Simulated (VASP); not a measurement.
Crystal: BaTe.

```
CELL_PARAMETERS angstrom
0.00000 3.38711 3.38711
3.38711 0.00000 3.38711
3.38711 3.38711 0.00000
ATOMIC_POSITIONS crystal
Ba 0.00000 0.00000 0.00000
Te 0.50000 0.50000 0.50000
```

Base run:

* Program: VASP 6.6.1
* Functional: LDA
* Potentials or basis: VASP PAW LDA potentials, release 64 (Ba_sv, Te)
* Cutoff: 500 eV
* k mesh: 7 × 7 × 7
* Occupations: fermi-dirac, width 0.05 eV
* Spin: no spin polarisation

Its results: band gap on the k mesh 1.21 eV (least direct gap 1.59 eV); pressure 2.1 GPa.

Problem. The run is repeated on the same cell with these changes: functional from LDA to r2SCAN; potentials or basis from VASP PAW LDA potentials, release 64 (Ba_sv, Te) to VASP PAW PBE potentials, release 64 (Ba_sv, Te); cutoff from 500 eV to 550 eV. What comes out?

Solution. Band gap on the k mesh 1.68 eV (least direct gap 2.07 eV); pressure 5.5 GPa.

Caveats: spin-orbit coupling is left out, which moves the levels of the heavy elements; an odd mesh through Γ misses points on the zone boundary, where band edges can lie; the cell stands under pressure (at least some runs); the PAW data sets were made with another functional, which shifts forces and pressure a little (at least some runs).

Wall times with 2 atoms in the input: LDA single point, 9.1 s; r2SCAN single point, 87 s. They ran on one MPI rank of Intel Xeon Platinum 8488C (Sapphire Rapids). Launch command: `mpirun -np 1 vasp_std > vasp.out`. The times give a sense of scale, and aren't a controlled comparison. The hosts were shared with other jobs, which can slow a run.
